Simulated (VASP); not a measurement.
Input of a VASP 6.6.1 run:

The input INCAR:

```
SYSTEM = CuAu
PREC = Accurate
ENCUT = 520
EDIFF = 1E-6
ISMEAR = 0
SIGMA = 0.15
LREAL = .FALSE.
LASPH = .TRUE.
NELM = 100
ALGO = Fast
ISIF = 2
LWAVE = .FALSE.
LCHARG = .TRUE.
GGA = PS
LELF = .TRUE.
LVHAR = .TRUE.
NBANDS = 18
```

The input KPOINTS:

```
Automatic mesh
0
G
  18 18 14
  0 0 0
```

Contents of POSCAR:

```
CuAu
1.0
    2.7720000000      0.0000000000      0.0000000000
    0.0000000000      2.7720000000      0.0000000000
    0.0000000000      0.0000000000      3.6700000000
Cu Au
1 1
Direct
    0.5000000000      0.5000000000      0.5000000000
    0.0000000000      0.0000000000      0.0000000000
```

Potentials or basis: VASP PAW PBE potentials, release 64 (Cu, Au).

The run is started by

```sh
$ cat potpaw_PBE.64/Cu/POTCAR potpaw_PBE.64/Au/POTCAR > POTCAR
$ mpirun -np 1 vasp_std > vasp.out
```

Q: What does it give for the band gap on the k mesh?

A: Zero (bands 11 and 12 overlap by 7.53 eV).

Q: Predict the pressure.

A: 1.7 GPa.

Stress tensor (GPa, compression positive):
```
2.05 0.00 0.00
0.00 2.05 0.00
0.00 0.00 0.93
```

Caveat: the cell differs from its parent crystal (strain -0.0100 x Voigt [1, 1, 0, 0, 0, 0]); the PAW data sets were made with another functional, which shifts forces and pressure a little; spin-orbit coupling is left out, which moves the levels of the heavy elements.

Run time: the PBEsol single point behind this (2 atoms in its input) took 3.5 min on one MPI rank of AMD EPYC 9R14 (Zen 4). The host was shared, so the time is rough.
